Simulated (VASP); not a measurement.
# P (Cmce) in VASP: further runs

The runs below take P through single point, with PBEsol.

Everything below comes from runs of VASP 6.6.1. Logs are shortened: lines on timing, memory, paths and dates and some standing lists are left out, and cuts for length are marked.

## 1. The cell of the first run

The structure is orthorhombic, space group Cmce (No. 64). Conventional cell: a = 3.317 Å, b = 10.301 Å, c = 4.202 Å, α = 90.00°, β = 90.00°, γ = 90.00°. Within 2.9 Å of P (site symmetry m) lie 3 P at 2.23 to 2.25 Å.

## 2. Single point, PBEsol

Contents of INCAR:

```
SYSTEM = P
PREC     = Accurate       ! precision mode
ENCUT    = 520            ! plane-wave cutoff, eV
EDIFF    = 1E-7           ! SCF threshold, eV
ISMEAR   = 0              ! smearing method
SIGMA    = 0.05           ! smearing width, eV
LREAL    = .False.        ! projectors in reciprocal space
LASPH    = .True.         ! aspherical terms in the spheres
NELM     = 100            ! most SCF steps
ALGO     = Normal         ! electronic algorithm
ISIF     = 2              ! what is computed and relaxed
LWAVE    = .False.        ! write WAVECAR
LCHARG   = .False.        ! write CHGCAR
GGA      = PS             ! functional
NBANDS   = 18             ! bands
```

Contents of KPOINTS:

```
regular mesh
0
Gamma
  14 14 10
  0 0 0
```

Contents of POSCAR:

```
P
1.0
    1.6584040180     -5.1503481684      0.0000000000
    1.6584040180      5.1503481684      0.0000000000
    0.0000000000      0.0000000000      4.2019247860
P
4
Direct
    0.3948803710      0.6051196290      0.5731122877
    0.6051196290      0.3948803710      0.4268877123
    0.8948803710      0.1051196290      0.9268877123
    0.1051196290      0.8948803710      0.0731122877
```

Potentials or basis: VASP PAW PBE potentials, release 64 (P).

Run with:

```bash
cat potpaw_PBE.64/P/POTCAR > POTCAR
mpirun -np 1 vasp_std > vasp.out
```

OUTCAR:

```text
SYSTEM = P
   PREC = Accurate
   ENCUT = 520
   EDIFF = 1E-7
   ISMEAR = 0
   LREAL = .False.
   LASPH = .True.
   NELM = 100
   ISIF = 2
   GGA = PS

 ion  position               nearest neighbor table
   1  0.395  0.605  0.573-   3 2.23   3 2.23   2 2.25
   2  0.605  0.395  0.427-   4 2.23   4 2.23   1 2.25
   3  0.895  0.105  0.927-   1 2.23   1 2.23   4 2.25
   4  0.105  0.895  0.073-   2 2.23   2 2.23   3 2.25

  LATTYP: Found a base centered orthorhombic cell.
 ALAT       =     3.3168080360
 B/A-ratio  =     3.1056052159
 C/A-ratio  =     1.2668579973

  Lattice vectors:

 A1 = (   1.6584040180,  -5.1503481684,   0.0000000000)
 A2 = (   1.6584040180,   5.1503481684,   0.0000000000)
 A3 = (   0.0000000000,   0.0000000000,   4.2019247860)

Analysis of symmetry for initial positions (statically):
=====================================================================
 Subroutine PRICEL returns:
 Original cell was already a primitive cell.

 Routine SETGRP: Setting up the symmetry group for a
 base centered orthorhombic supercell.

 Subroutine GETGRP returns: Found  8 space group operations
 (whereof  4 operations were pure point group operations)
 out of a pool of  8 trial point group operations.

The static configuration has the point symmetry C_2h.
 The point group associated with its full space group is D_2h.

Analysis of symmetry for dynamics (positions and initial velocities):
=====================================================================
 Subroutine PRICEL returns:
 Original cell was already a primitive cell.

 Routine SETGRP: Setting up the symmetry group for a
 base centered orthorhombic supercell.

 Subroutine GETGRP returns: Found  8 space group operations
 (whereof  4 operations were pure point group operations)
 out of a pool of  8 trial point group operations.

The dynamic configuration has the point symmetry C_2h.
 The point group associated with its full space group is D_2h.

 Subroutine INISYM returns: Found  8 space group operations
 (whereof  4 operations are pure point group operations),
 and found     1 'primitive' translations

----------------------------------------------------------------------------------------

                                     Primitive cell

  volume of cell :      71.7803

  direct lattice vectors                    reciprocal lattice vectors
     1.658404018 -5.150348168  0.000000000     0.301494687 -0.097080815  0.000000000
     1.658404018  5.150348168  0.000000000     0.301494687  0.097080815  0.000000000
     0.000000000  0.000000000  4.201924786     0.000000000  0.000000000  0.237986173

  length of vectors
     5.410766133  5.410766133  4.201924786     0.316739216  0.316739216  0.237986173

  position of ions in fractional coordinates (direct lattice)
     0.394880371  0.605119629  0.573112288
     0.605119629  0.394880371  0.426887712
     0.894880371  0.105119629  0.926887712
     0.105119629  0.894880371  0.073112288

  ion indices of the primitive-cell ions
   primitive index   ion index
                 1           1
                 2           2
                 3           3
                 4           4

----------------------------------------------------------------------------------------

 KPOINTS: regular mesh

Automatic generation of k-mesh.
 Grid dimensions read from file:
 generate k-points for:   14   14   10

 Generating k-lattice:

  Cartesian coordinates                     Fractional coordinates (reciprocal lattice)
     0.021535335 -0.006934344  0.000000000     0.071428571  0.000000000  0.000000000
     0.021535335  0.006934344  0.000000000     0.000000000  0.071428571  0.000000000
     0.000000000  0.000000000  0.023798617     0.000000000  0.000000000  0.100000000

  Length of vectors
     0.022624230  0.022624230  0.023798617

  Shift w.r.t. Gamma in fractional coordinates (k-lattice)
     0.000000000  0.000000000  0.000000000

 Subroutine IBZKPT returns following result:
 ===========================================

 Found    342 irreducible k-points:

 Following reciprocal coordinates:
            Coordinates               Weight
  0.000000  0.000000  0.000000      1.000000
  0.071429  0.000000  0.000000      4.000000
  0.142857  0.000000  0.000000      4.000000
  0.214286  0.000000  0.000000      4.000000
  0.285714  0.000000  0.000000      4.000000
  0.357143  0.000000  0.000000      4.000000
[... 16 lines left out ...]
  0.214286  0.142857  0.000000      4.000000
  0.285714  0.142857  0.000000      4.000000
 [... further k-points ...]
   k-points           NKPTS =    342   k-points in BZ     NKDIM =    342   number of bands    NBANDS=     18
   number of dos      NEDOS =    301   number of ions     NIONS =      4
   total plane-waves  NPLWV =  51200
   dimension x,y,z NGX =    40 NGY =   40 NGZ =   32
   dimension x,y,z NGXF=    80 NGYF=   80 NGZF=   64
   ions per type =               4
   NGX,Y,Z   is equivalent  to a cutoff of  12.29, 12.29, 12.66 a.u.
   NGXF,Y,Z  is equivalent  to a cutoff of  24.58, 24.58, 25.32 a.u.
 SYSTEM =  P
   PREC   = accura    normal or accurate (medium, high low for compatibility)
   ISTART =      0    job   : 0-new  1-cont  2-samecut
   ICHARG =      2    charge: 1-file 2-atom 10-const
   ISPIN  =      1    spin polarized calculation?
   LNONCOLLINEAR =      F non collinear calculations
   LSORBIT =      F    spin-orbit coupling
   LASPH  =      T    aspherical Exc in radial PAW
   ENCUT  =  520.0 eV  38.22 Ry    6.18 a.u.  10.06 10.06  7.81*2*pi/ulx,y,z
   NELM   =    100;   NELMIN=  2; NELMDL= -5     # of ELM steps
   EDIFF  = 0.1E-06   stopping-criterion for ELM
   LREAL  =      F    real-space projection
   EDIFFG = 0.1E-05   stopping-criterion for IOM
   NSW    =      0    number of steps for IOM
   IBRION =     -1    ionic relax: 0-MD 1-quasi-New 2-CG
   NFREE  =      0    steps in history (QN), initial steepest desc. (CG)
   ISIF   =      2    stress and relaxation
   ISYM   =      2    0-nonsym 1-usesym 2-fastsym
   POTIM  = 0.5000    time-step for ionic-motion
   TEBEG  =    0.0;   TEEND  =   0.0 temperature during run
   PSTRESS=    0.0 pullay stress
   NELECT =      20.0000    total number of electrons
   NUPDOWN=      -1.0000    fix difference up-down
   EMIN   =  10.00;   EMAX   =-10.00  energy-range for DOS
   EFERMI =   0.00;   METHOD = LEGACY
   ISMEAR =     0;   SIGMA  =   0.05  broadening in eV -4-tet -1-fermi 0-gaus
   EFERMI_NEDOS =   21; number of points for ismear=-14 and -15
   IALGO  =     38    algorithm
   IMIX   =      4    mixing-type and parameters
     AMIX     =   0.40;   BMIX     =  1.00
     AMIX_MAG =   1.60;   BMIX_MAG =  1.00
  volume/ion in A,a.u.               =      17.95       121.10
  Fermi-wavevector in a.u.,A,eV,Ry     =   1.069259  2.020607 15.555755  1.143316
  Thomas-Fermi vector in A             =   2.204933
   LORBIT       =      0    0 simple, 1 ext, 2 COOP (PROOUT), +10 PAW based schemes
   GGA     = PS    functional components
   LHFCALC =     F    Hartree Fock is set to
   AEXX    =    0.0000 exact exchange contribution
   IVDW    =     0    specifies the selected vdW correction
   LEPSILON=     F    determine dielectric tensor
   LRPA    =     F    only Hartree local field effects (RPA)
 non-spin polarized calculation
 Gauss-broadening in eV      SIGMA  =   0.05
  energy-cutoff  :      520.00
  volume of cell :       71.78
 maximum number of plane-waves:      1952
   NGX = 21   NGY = 21   NGZ = 15

 number of electron      20.0000001 magnetization

 Free energy of the ion-electron system (eV)
  ---------------------------------------------------
  ext. energy  EPLUGINS =         0.00000000
  ---------------------------------------------------
  free energy    TOTEN  =       -23.04991990 eV

  energy without entropy =      -23.04973041  energy(sigma->0) =      -23.04982515

 E-fermi :   7.1223     XC(G=0): -10.3089

 val. band max:        7.1071283696   @ k =   0.4286   0.4286   0.0000
 cond. band min:       7.1386228989   @ k =   0.4286   0.2143   0.0000
 fundamental gap:      0.0314945292
 Fermi energy:         7.1223242178

 k-point     1 :       0.0000    0.0000    0.0000
  band No.  band energies     occupation
      1      -8.8109      2.00000
      2      -5.5257      2.00000
      3      -2.0259      2.00000
      4      -0.1057      2.00000
      5       2.0241      2.00000
      6       2.8405      2.00000
[... 10 lines left out ...]
     17      14.3104      0.00000
     18      14.4301      0.00000

 k-point     2 :       0.0714    0.0000    0.0000
  band No.  band energies     occupation
      1      -8.7463      2.00000
      2      -5.4736      2.00000
      3      -2.0749      2.00000
      4      -0.0384      2.00000
      5       2.0840      2.00000
      6       2.5750      2.00000
[... 10 lines left out ...]
     17      13.7661      0.00000
     18      14.1628      0.00000

 k-point     3 :       0.1429    0.0000    0.0000
  band No.  band energies     occupation
      1      -8.5530      2.00000
      2      -5.3171      2.00000
      3      -2.2586      2.00000
      4       0.1612      2.00000
      5       1.8109      2.00000
      6       2.2055      2.00000
[... 10 lines left out ...]
     17      12.5242      0.00000
     18      14.0534      0.00000

 k-point     4 :       0.2143    0.0000    0.0000
  band No.  band energies     occupation
      1      -8.2330      2.00000
      2      -5.0549      2.00000
      3      -2.6592      2.00000
      4       0.4853      2.00000
      5       0.8206      2.00000
      6       1.7309      2.00000
[... 375 lines left out ...]
      4      -0.3051      2.00000
      5       0.7317      2.00000
      6       1.5546      2.00000
[... 10 lines left out ...]
     17      13.4840      0.00000
     18      14.1530      0.00000

 k-point    23 :       0.2143    0.1429    0.0000
  band No.  band energies     occupation
      1      -7.2992      2.00000
      2      -4.0512      2.00000
      3      -3.9896      2.00000
      4      -1.3746      2.00000
      5       1.1623      2.00000
      6       1.6837      2.00000
[... 10 lines left out ...]
     17      13.5133      0.00000
     18      15.2500      0.00000

 k-point    24 :       0.2857    0.1429    0.0000
  band No.  band energies     occupation
      1      -6.6470      2.00000
      2      -4.8772      2.00000
      3      -3.3514      2.00000
      4      -2.3493      2.00000
      5       1.6100      2.00000
      6       1.9733      2.00000
[... 10 lines left out ...]
     17      13.4550      0.00000
     18      14.8130      0.00000

 [... further k-points ...]
[... 5 lines left out ...]
  --------------------------------------------------------------------------------------
  -------------------------------------------------------------------------------------
  Total       -0.0249124     -0.0631543     -0.0295441      0.0000000      0.0000000      0.0000000
  in kB       -0.5560589     -1.4096408     -0.6594410      0.0000000      0.0000000      0.0000000
  external PRESSURE =      -0.8750469 kB  Pullay stress =       0.0000000 kB

 VOLUME and BASIS-vectors are now :
 -----------------------------------------------------------------------------
  energy-cutoff  :      520.00
  volume of cell :       71.78
      direct lattice vectors                 reciprocal lattice vectors
     1.658404018 -5.150348168  0.000000000     0.301494687 -0.097080815  0.000000000
     1.658404018  5.150348168  0.000000000     0.301494687  0.097080815  0.000000000
     0.000000000  0.000000000  4.201924786     0.000000000  0.000000000  0.237986173

 POSITION                                       TOTAL-FORCE (eV/Angst)
 -----------------------------------------------------------------------------------
      1.65840      1.08281      2.40817         0.000000     -0.019857      0.021111
      1.65840     -1.08281      1.79375         0.000000      0.019857     -0.021111
      1.65840     -4.06754      3.89471         0.000000     -0.019857     -0.021111
      1.65840      4.06754      0.30721         0.000000      0.019857      0.021111
 -----------------------------------------------------------------------------------
    total drift:                               -0.000000     -0.000000      0.000000

  FREE ENERGIE OF THE ION-ELECTRON SYSTEM (eV)
  ---------------------------------------------------
  free  energy   TOTEN  =       -23.0499199026 eV

  energy  without entropy=      -23.0497304065  energy(sigma->0) =      -23.04982515
```

Run time: 3.3 min. Hardware: 1 thread of AMD EPYC 9R45 (Zen 5), shared host; peak memory 0.39 GiB.

What came out:

- Free energy: -23.0499 eV
- Pressure: -0.1 GPa
- Largest force: 0.029 eV/Å
- Band gap on the k mesh: zero (bands 10 and 11 overlap by 0.27 eV)

Forces in eV/Å, atoms in the order of the input:
```
P    0.000 -0.020  0.021
P    0.000  0.020 -0.021
P    0.000 -0.020 -0.021
P    0.000  0.020  0.021
```

Caveat: the PAW data sets were made with another functional, which shifts forces and pressure a little.

## 3. Single point, PBEsol

Contents of INCAR:

```
PREC = Accurate
ENCUT = 520
EDIFF = 1E-6
ISMEAR = 0
SIGMA = 0.05
LREAL = False
LASPH = True
NELM = 60
ALGO = Normal
ISIF = 2
LWAVE = False
LCHARG = False
GGA = PS
NBANDS = 18
```

Contents of KPOINTS:

```
Automatic mesh
0
Gamma
  14 14 10
```

POSCAR is that of step 2.

Potentials or basis: VASP PAW PBE potentials, release 64 (P).

Run with:

```bash
cat potpaw_PBE.64/P/POTCAR > POTCAR
mpirun -np 1 vasp_std > vasp.out
```

It took 3.1 min on 1 thread of AMD EPYC 9R45 (Zen 5), shared host; peak memory 0.39 GiB.

Results (log left out):

```
Free energy            : -23.0499 eV
Pressure               : -0.1 GPa
Largest force          : 0.029 eV/Å
Band gap on the k mesh : zero (bands 10 and 11 overlap by 0.27 eV)
```

Forces in eV/Å, atoms in the order of the input:
```
P    0.000 -0.020  0.021
P    0.000  0.020 -0.021
P    0.000 -0.020 -0.021
P    0.000  0.020  0.021
```

Stress tensor (GPa, compression positive):
```
-0.06  0.00  0.00
 0.00 -0.14  0.00
 0.00  0.00 -0.07
```

Levels at points of the mesh, in eV from the Fermi level:
| k point | band 7 | band 8 | band 9 | band 10 | band 11 | band 12 | band 13 | band 14 |
| --- | --- | --- | --- | --- | --- | --- | --- | --- |
| (0.00, 0.00, 0.00) | -4.01 | -2.87 | -2.55 | -1.32 | 0.96 | 1.20 | 1.93 | 3.41 |
| (0.50, 0.00, 0.00) | -3.21 | -3.21 | -2.64 | -2.64 | 0.81 | 0.81 | 1.03 | 1.03 |
| (0.50, 0.50, 0.00) | -4.26 | -2.11 | -1.81 | -0.38 | 0.52 | 0.62 | 2.46 | 3.15 |
| (0.00, 0.00, 0.50) | -3.02 | -3.02 | -0.90 | -0.90 | 1.51 | 1.51 | 2.33 | 2.33 |
| (0.50, 0.00, 0.50) | -5.71 | -5.71 | -2.06 | -2.06 | 1.59 | 1.59 | 4.63 | 4.63 |
| (0.50, 0.50, 0.50) | -2.45 | -2.45 | -1.27 | -1.27 | 1.33 | 1.33 | 2.69 | 2.69 |

Caveat: the PAW data sets were made with another functional, which shifts forces and pressure a little.

The gap in the log of VASP goes by the Fermi energy; the results here count the filled bands.